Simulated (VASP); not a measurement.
Pt:

```
CELL_PARAMETERS angstrom
-1.66341 1.43013 1.72785
1.54275 -1.37948 1.55654
1.72179 1.43786 -1.67720
ATOMIC_POSITIONS crystal
Pt 0.00000 0.00000 0.00000
```

| Quantity | Value |
| --- | --- |
| Program | VASP 6.6.1 |
| Task | relaxation of cell and atoms |
| Functional | r2SCAN |
| Potentials or basis | VASP PAW PBE potentials, release 64 (Pt) |
| Cutoff | 550 eV |
| k mesh | 16 × 16 × 16 |
| Occupations | gaussian, width 0.15 eV |
| Spin | no spin polarisation |

At the start: pressure 5.3 GPa; volume 15.34 Å³/atom.

Task: How do energy, volume and symmetry change on relaxing?

Result: Over 13 steps the energy falls by 116.1 meV/atom and the volume is 15.53 Å³/atom (+1.2 %); space group C2/m (No. 12, to 0.1 Å) before, I4/mmm (No. 139, to 0.1 Å).

The path:
| step | energy change (eV) | largest force (eV/Å) | pressure (GPa) | volume (Å³) |
| --- | --- | --- | --- | --- |
| 1 | 0.0000 | 0.0000 | 5.30 | 15.34 |
| 2 | -0.0516 | 0.0000 | -11.94 | 16.39 |
| 3 | -0.0821 | 0.0000 | -7.32 | 15.94 |
| 4 | -0.0620 | 0.0000 | 16.47 | 14.77 |
| 5 | -0.1065 | 0.0000 | 1.37 | 15.41 |
| 6 | -0.1155 | 0.0000 | 0.76 | 15.49 |
| 7 | -0.1155 | 0.0000 | 0.77 | 15.49 |
| 8 | -0.1156 | 0.0000 | -1.61 | 15.62 |
| 9 | -0.1159 | 0.0000 | -0.47 | 15.56 |
| 10 | -0.1161 | 0.0000 | 0.17 | 15.52 |
| 11 | -0.1161 | 0.0000 | 0.04 | 15.52 |
| 12 | -0.1161 | 0.0000 | 0.03 | 15.52 |
| 13 | -0.1161 | 0.0000 | -0.01 | 15.53 |

Final structure:
```cif
data_structure
_symmetry_space_group_name_H-M 'P 1'
_symmetry_Int_Tables_number 1
_cell_length_a 2.7502
_cell_length_b 2.7499
_cell_length_c 2.7502
_cell_angle_alpha 104.334
_cell_angle_beta 120.851
_cell_angle_gamma 103.869
_cell_volume 15.53
loop_
_atom_site_label
_atom_site_type_symbol
_atom_site_fract_x
_atom_site_fract_y
_atom_site_fract_z
_atom_site_occupancy
Pt1 Pt 0.00000 0.00000 0.00000 1
```

Caveat: the PAW data sets were made with another functional, which shifts forces and pressure a little.

Timing: the r2SCAN cell relaxation behind this took 17 min of wall time on 4 MPI ranks of Intel Xeon 6975P-C (Granite Rapids). Launch command: `mpirun -np 4 vasp_std > vasp.out`. The host was shared, so the time is rough.
